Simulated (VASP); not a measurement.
Write the native input for VASP 6.6.1 that does the following.

```yaml
Task: single point
Functional: LDA
Potentials_or_basis: VASP PAW LDA potentials, release 64 (Te, Mo_sv, S, Pt)
Cutoff: 400 eV
k_mesh: 12 × 12 × 1
Occupations: gaussian, width 0.04 eV
Spin: no spin polarisation
Dipole_correction: yes
Further_INCAR_settings: ALGO = Normal; EDIFF = 1e-06; NBANDS = 33; NELMDL = -8
```

The structure of Te2MoPtS2 (an interface model) lies in POSCAR:

```
Te2MoPtS2
1.0
    3.4900283493      0.0000000000      0.0000000000
   -1.7450141747      3.0224532104      0.0000000000
    0.0000000000      0.0000000000     24.0800000000
Te Mo S Pt
2 1 2 1
Direct
    0.6666666667      0.3333333333      0.3123169113
    0.6666666667      0.3333333333      0.4607968136
    0.3333333333      0.6666666667      0.3864106784
    0.3333333333      0.6666666667      0.5865015185
    0.0000000000      0.0000000000      0.6886443105
    0.6666666667      0.3333333333      0.6375889039
```

These files were run (other wordings do the same):

INCAR

```
SYSTEM = Te2MoPtS2
  ALGO = Normal
  DIPOL = 0.5 0.5 0.512
  EDIFF = 1E-6
  ENCUT = 400
  GGA = CA
  GGA_COMPAT = .FALSE.
  IDIPOL = 3
  ISIF = 2
  ISMEAR = 0
  LASPH = .TRUE.
  LCHARG = .TRUE.
  LDIPOL = .TRUE.
  LELF = .TRUE.
  LREAL = .FALSE.
  LVACPOTAV = .TRUE.
  LVHAR = .TRUE.
  LWAVE = .FALSE.
  NBANDS = 33
  NELM = 120
  NELMDL = -8
  PREC = Accurate
  SIGMA = 0.04
```

KPOINTS

```
k-points
0
G
  12 12 1
  0 0 0
```

Potentials or basis: VASP PAW LDA potentials, release 64 (Te, Mo_sv, S, Pt).

Launch:

```bash
$ cat potpaw_LDA.64/Te/POTCAR potpaw_LDA.64/Mo_sv/POTCAR potpaw_LDA.64/S/POTCAR potpaw_LDA.64/Pt/POTCAR > POTCAR
$ mpirun -np 1 vasp_std > vasp.out
```

Results of the run:

| Item | Value |
| --- | --- |
| Largest force | 0.065 eV/Å |
| Band gap on the k mesh | 0.75 eV (least direct gap 1.01 eV) |

Caveat: spin-orbit coupling is left out, which moves the levels of the heavy elements.

It took 3.5 min on 1 thread of Intel(R) Xeon(R) Processor (Emerald Rapids), with other jobs on the host, peak memory 0.31 GiB.
